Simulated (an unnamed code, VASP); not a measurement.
## YN: VASP beside the unnamed code

```
Y N
1.0
     0.00000    2.64799    2.64799
     2.64799    0.00000    2.64799
     2.64799    2.64799    0.00000
Y N
1 1
Direct
  0.00000 0.00000 0.00000
  0.25000 0.25000 0.25000
```

Alike in both runs: task single point; functional PBE; k mesh 5 × 5 × 5; occupations fermi-dirac, width 0.04 eV; no spin polarisation.

|  | VASP | unnamed code |
| --- | --- | --- |
| version | VASP 6.6.1 | unnamed code |
| potentials or method | VASP PAW PBE potentials, release 64 (Y_sv, N), cutoff 600 eV | all-electron LAPW, scalar-relativistic |

```tsv
	VASP	unnamed code	unnamed code less VASP
gap on the k mesh at the Fermi level (eV)	2.22	2.24	+0.016
least direct gap on the mesh (eV)	2.48	2.48	+0.002
pressure (GPa)	-1.3	-1.0	+0.24
```

The unnamed code ran all-electron here, and VASP with PAW potentials.

Run times:

- unnamed code: 8.1 s of wall time on 1 thread of an Intel Xeon at 2.5 GHz (Skylake/Cascade Lake), started by `dft run input.yaml --threads 1 --pin off --max-ram 3072MiB --backend cpu --events-out ev --progress --plain --runs-dir out`.

Each run was timed once on a shared host, so it is rough. A time includes anything else that the run computed. The unnamed code was a development build.
